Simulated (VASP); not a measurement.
Set up this calculation in VASP 6.6.1, as the native input.

| Item | Value |
| --- | --- |
| Task | single point |
| Functional | PBEsol |
| Potentials or basis | VASP PAW PBE potentials, release 64 (O, Cd, Mg) |
| Cutoff | 700 eV |
| k mesh | 1 × 1 × 1, shifted |
| Occupations | fermi-dirac, width 0.05 eV |
| Spin | no spin polarisation |
| Dipole correction | no |
| Further INCAR settings | LREAL = Auto; ALGO = Normal; EDIFF = 1e-06; NBANDS = 226; ISYM = -1 |

The structure of Mg5Cd3O8 lies in POSCAR:

```
Mg5Cd3O8
1.0
    8.8547345327      0.0000000000      0.0000000000
    0.0000000000      8.8547345327      0.0000000000
    0.0000000000      0.0000000000      8.8547345327
O Cd Mg
32 12 20
Direct
    0.2487340000      0.0030840000      0.0172650000
    0.2377910000      0.0019720000      0.4860120000
    0.2497620000      0.4997100000      0.0137900000
    0.2482080000      0.4977350000      0.4802970000
    0.7519270000      0.0042730000      0.9912290000
    0.7649190000      0.0137040000      0.5093710000
    0.7511640000      0.4988800000      0.0109870000
    0.7514050000      0.4850070000      0.4799890000
    0.0013210000      0.2645890000      0.9855960000
    0.0034200000      0.2395170000      0.5145370000
    0.0020350000      0.7380690000      0.9961210000
    0.0127120000      0.7611210000      0.5079860000
    0.4994960000      0.2638570000      0.9952490000
    0.4987220000      0.2510170000      0.5070600000
    0.4977270000      0.7351220000      0.9877850000
    0.4840700000      0.7495560000      0.5183470000
    0.0104130000      0.9864710000      0.2635270000
    0.9888900000      0.9987920000      0.7399490000
    0.0010330000      0.5110940000      0.2356520000
    0.9992500000      0.5042750000      0.7619780000
    0.4872590000      0.0132750000      0.2511300000
    0.5151300000      0.0009600000      0.7513580000
    0.4987920000      0.4898310000      0.2348200000
    0.5022830000      0.5000840000      0.7640210000
    0.2603660000      0.2522110000      0.2497770000
    0.2533930000      0.2490520000      0.7505390000
    0.2401860000      0.7485920000      0.2485550000
    0.2485730000      0.7525580000      0.7558120000
    0.7375920000      0.2595900000      0.2456340000
    0.7488980000      0.2404190000      0.7508700000
    0.7615120000      0.7383190000      0.2369770000
    0.7516970000      0.7631510000      0.7624720000
    0.0008150000      0.0000960000      0.9996800000
    0.0007530000      0.5005620000      0.4978500000
    0.4998370000      0.0006480000      0.9999590000
    0.4995100000      0.0016960000      0.5016110000
    0.4991600000      0.4991320000      0.4972310000
    0.7534810000      0.7519140000      0.5015480000
    0.2495840000      0.0007440000      0.7490390000
    0.2506450000      0.5006510000      0.7504000000
    0.7516530000      0.0012090000      0.2503440000
    0.7506960000      0.4999280000      0.7514750000
    0.0004890000      0.2510480000      0.2497600000
    0.4979760000      0.7475200000      0.2472440000
    0.0025620000      0.0004010000      0.5027230000
    0.0009610000      0.5012860000      0.0006020000
    0.4994840000      0.4987000000      0.0009460000
    0.2523460000      0.2562550000      0.0021900000
    0.2502270000      0.2479690000      0.4967250000
    0.2476480000      0.7435020000      0.0025700000
    0.2454500000      0.7537020000      0.4960500000
    0.7477810000      0.2558180000      0.9968870000
    0.7499230000      0.2480510000      0.5031000000
    0.7537110000      0.7430780000      0.9978000000
    0.2472590000      0.0011910000      0.2520730000
    0.2493940000      0.4993220000      0.2454860000
    0.7530240000      0.0024950000      0.7507870000
    0.7506450000      0.4972640000      0.2426270000
    0.9979640000      0.2471900000      0.7503520000
    0.0037550000      0.7477110000      0.2450610000
    0.0008420000      0.7536720000      0.7533890000
    0.4981180000      0.2546980000      0.2449000000
    0.5027880000      0.2505600000      0.7529910000
    0.5002970000      0.7506610000      0.7556740000
```

One way to write it, as run:

INCAR

```
PREC = Accurate ; ENCUT = 700
EDIFF = 1E-6 ; ISMEAR = -1
SIGMA = 0.05 ; LREAL = Auto
LASPH = True ; NELM = 120
ALGO = Normal ; ISIF = 2
LWAVE = False ; LCHARG = False
GGA = PS ; NBANDS = 226
ISYM = -1 ; GGA_COMPAT = False
```

KPOINTS

```
explicit points
1
Reciprocal
  0.25000000   0.25000000   0.25000000 1
```

Potentials or basis: VASP PAW PBE potentials, release 64 (O, Cd, Mg).

The run is started by

```console
$ cat potpaw_PBE.64/O/POTCAR potpaw_PBE.64/Cd/POTCAR potpaw_PBE.64/Mg/POTCAR > POTCAR
$ mpirun -np 1 vasp_std > vasp.out
```

Results of the run:

```json
{
  "Pressure": "0.4 GPa",
  "Largest force": "0.122 eV/Å",
  "Band gap on the k mesh": "2.40 eV"
}
```

Caveat: the PAW data sets were made with another functional, which shifts forces and pressure a little; a shifted mesh leaves out Γ, where band edges can lie.

Run time: 6.6 min on 1 thread of AMD EPYC 9R45 96-Core Processor (Zen 5), on a shared host, peak memory 1 GiB.
